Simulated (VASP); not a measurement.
Ni: single point with LDA

Ni:

```
CELL_PARAMETERS angstrom
-1.41085 1.41085 1.41085
1.41085 -1.41085 1.41085
1.41085 1.41085 -1.41085
ATOMIC_POSITIONS crystal
Ni 0.00000 0.00000 0.00000
```

This isn't the form of Ni at room conditions, which is fcc.

```
Program             : VASP 6.6.1
Task                : single point
Functional          : LDA
Potentials or basis : VASP PAW LDA potentials, release 64 (Ni)
Cutoff              : 520 eV
k mesh              : 17 × 17 × 17
Occupations         : fermi-dirac, width 0.05 eV
Spin                : no spin polarisation
```

The pressure is -21.4 GPa and the band gap on the k mesh is zero (bands 5 and 6 overlap by 0.91 eV).

Levels at points of the mesh, in eV from the Fermi level:
```csv
k point,band 2,band 3,band 4,band 5,band 6,band 7,band 8,band 9
"(0.00, 0.00, 0.00)",-1.81,-1.81,-1.81,-0.49,-0.49,26.26,26.26,26.26
```

Run time: 32 s on 1 thread of Intel Xeon 8259CL, with other jobs on the host, peak memory 0.13 GiB.

Caveat: the cell stands under tension; the run has no spin polarisation. Spin polarisation is off, so any magnetic state and its effect on volume and gap are missing.
